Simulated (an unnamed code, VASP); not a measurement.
# ZnO: VASP beside the unnamed code

```
Zn O
1.0
     3.24931    0.00000    0.00000
    -1.62465    2.81398    0.00000
     0.00000    0.00000    5.20571
Zn O
2 2
Cartesian
  1.6247 0.9380 0.0000
  0.0000 1.8760 2.6029
  0.0000 1.8760 4.5759
  1.6247 0.9380 1.9730
```

Alike in both runs: functional BLYP; k mesh 9 × 9 × 5; occupations fermi-dirac, width 0.05 eV; no spin polarisation.

```csv
,VASP,unnamed code
version,VASP 6.6.1,unnamed code
potentials or method,"VASP PAW PBE potentials, release 64 (Zn, O_h)",unnamed-code PAW
plane-wave cutoff (eV),1340,420
valence electrons in the cell,36,36
task,single point,band structure
```

```tsv
	VASP	unnamed code	unnamed code less VASP
gap on the k mesh at the Fermi level (eV)	0.97	0.96	-0.010
least direct gap on the mesh (eV)	0.97	0.96	-0.010
pressure (GPa)	10.3	9.4	-0.84
traceless stress, the component that is largest in VASP (GPa)	1.35	1.32	-0.033
rms of the force components (eV/Å)	0.043	0.040	-0.0025
```

VASP's potentials were made for PBE, not for BLYP. Atom by atom the forces differ by 0.002 eV/Å (rms over components). The functional is the same, so the differences come from potentials, cutoffs and numerics.

Cost of the runs:

- unnamed code: 20 s of wall time on 2 threads of an Intel Xeon at 2.5 GHz (Skylake/Cascade Lake), started by `dft run input.yaml --threads 2 --pin off --max-ram 5632MiB --backend cpu --events-out ev --progress --plain --runs-dir out`.

Each time is that of a single run on a host shared with other jobs, which can slow it. A time includes anything else that the run computed. The unnamed code was a development build. These times show the scale of the cost.
